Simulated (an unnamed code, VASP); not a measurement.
## Al2O3 in VASP and in the unnamed code

Contents of INCAR:

```
SYSTEM = Al2O3
PREC = Accurate
ENCUT = 600
EDIFF = 1E-6
ISMEAR = 0
SIGMA = 0.05
LREAL = .FALSE.
LASPH = .TRUE.
NELM = 120
ALGO = Normal
ISIF = 2
LWAVE = .FALSE.
LCHARG = .FALSE.
GGA = PE
NBANDS = 35
GGA_COMPAT = .FALSE.
```

The input KPOINTS:

```
Automatic mesh
0
G
  6 6 6
  0 0 0
```

Contents of POSCAR:

```
Al2O3
1.0
    2.4040892946      1.3880016014      4.3737619151
   -2.4040892946      1.3880016014      4.3737619151
    0.0000000000     -2.7760032028      4.3737619151
Al O
4 6
Direct
    0.8553822086      0.8539201376      0.8470857236
    0.6461067096      0.6445957495      0.6529094711
    0.1446177914      0.1460798624      0.1529142764
    0.3538932904      0.3554042505      0.3470905289
    0.0560890665      0.4437745240      0.7500501763
    0.7344530333      0.0772904869      0.4649755474
    0.4227777172      0.7654967903      0.0350926580
    0.9439109335      0.5562254760      0.2499498237
    0.2655469667      0.9227095131      0.5350244526
    0.5772222828      0.2345032097      0.9649073420
```

Input for the unnamed code:

```yaml
crystal:
  lattice:
    - [2.4040892946, 1.3880016014, 4.3737619151]
    - [-2.4040892946, 1.3880016014, 4.3737619151]
    - [0.0, -2.7760032028, 4.3737619151]
  atoms:
    - { symbol: Al, position: [0.8553822086, 0.8539201376, 0.8470857236] }
    - { symbol: Al, position: [0.6461067096, 0.6445957495, 0.6529094711] }
    - { symbol: Al, position: [0.1446177914, 0.1460798624, 0.1529142764] }
    - { symbol: Al, position: [0.3538932904, 0.3554042505, 0.3470905289] }
    - { symbol: O, position: [0.0560890665, 0.443774524, 0.7500501763] }
    - { symbol: O, position: [0.7344530333, 0.0772904869, 0.4649755474] }
    - { symbol: O, position: [0.4227777172, 0.7654967903, 0.035092658] }
    - { symbol: O, position: [0.9439109335, 0.556225476, 0.2499498237] }
    - { symbol: O, position: [0.2655469667, 0.9227095131, 0.5350244526] }
    - { symbol: O, position: [0.5772222828, 0.2345032097, 0.964907342] }
basis:
  ecutwfc: 520.0
kpoints:
  mp_grid: { grid: [6, 6, 6] }
hamiltonian:
  xc: pbe
  pseudopotentials: { kind: paw, paw: { folder: soft_1 } }
scf:
  occupations: { method: gaussian, width: 0.05 }
output:
  forces: true
  stress: true
  eigenvalues: true
  write_density: true
  write_potential: true
  elf: true
  volumetric_format: npy
```

Change from the starting cell: mode 5 frozen in at -0.155 Å and mode 10 at +0.000 Å (largest displacements).

Alike in both runs: task single point; functional PBE; k mesh 6 × 6 × 6; occupations gaussian, width 0.05 eV; no spin polarisation.

|  | VASP | unnamed code |
| --- | --- | --- |
| version | VASP 6.6.1 | unnamed code |
| potentials or method | VASP PAW PBE potentials, release 64 (Al, O) | scalar-relativistic, plane waves, PAW |
| plane-wave cutoff (eV) | 600 | 520 |
| valence electrons in the cell | 48 | 48 |

|  | VASP | unnamed code | unnamed code less VASP |
| --- | --- | --- | --- |
| gap on the k mesh at the Fermi level (eV) | 5.50 | 5.50 | +0.006 |
| least direct gap on the mesh (eV) | 5.50 | 5.50 | +0.006 |
| pressure (GPa) | 0.4 | 0.8 | +0.37 |
| traceless stress, the component that is largest in VASP (GPa) | -3.66 | -3.66 | +0.008 |
| rms of the force components (eV/Å) | 0.437 | 0.434 | -0.0027 |

Atom by atom the forces differ by 0.004 eV/Å (rms over components). With one functional, cell and mesh, what is left measures potentials, basis and numerics.

Time and hardware:

- unnamed code: 19 s of wall time on 4 threads of an Arm Neoverse N1, started by `dft run input.yaml --threads 4 --pin off --max-ram 8192MiB --backend cpu --events-out ev --progress --plain --runs-dir out`.

Each run was timed once on a shared host, so it is rough. A time includes anything else that the run computed. The unnamed code was a development build. These times show the scale of the cost.
